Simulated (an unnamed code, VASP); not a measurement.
One calculation of Pb, two programs

```
Pb
1.0
     3.47622    0.00000    0.00000
    -1.73811    3.01050    0.00000
     0.00000    0.00000    5.70139
Pb
2
Direct
  0.33333 0.66667 0.25000
  0.66667 0.33333 0.75000
```

Alike in both runs: functional PBEsol; k mesh 10 × 10 × 6; occupations fermi-dirac, width 0.1 eV; no spin polarisation.

The unnamed code relaxed the structure, and its values are those at the end. VASP's run is a single point on that final structure, the one shown.

|  | VASP | unnamed code |
| --- | --- | --- |
| version | VASP 6.6.1 | unnamed code |
| potentials or method | VASP PAW PBE potentials, release 64 (Pb_d) | plane waves (420 eV) with PAW, scalar-relativistic |
| plane-wave cutoff (eV) | 520 | 420 |
| valence electrons in the cell | 28 | 28 |

|  | VASP | unnamed code | unnamed code less VASP |
| --- | --- | --- | --- |
| pressure (GPa) | -0.1 | 0.0 | +0.08 |

VASP's potentials were made for PBE, not for PBEsol, and the unnamed code warns of the same on its side. With one functional, cell and mesh, what is left measures potentials, basis and numerics.

Neither program's run includes spin-orbit coupling.
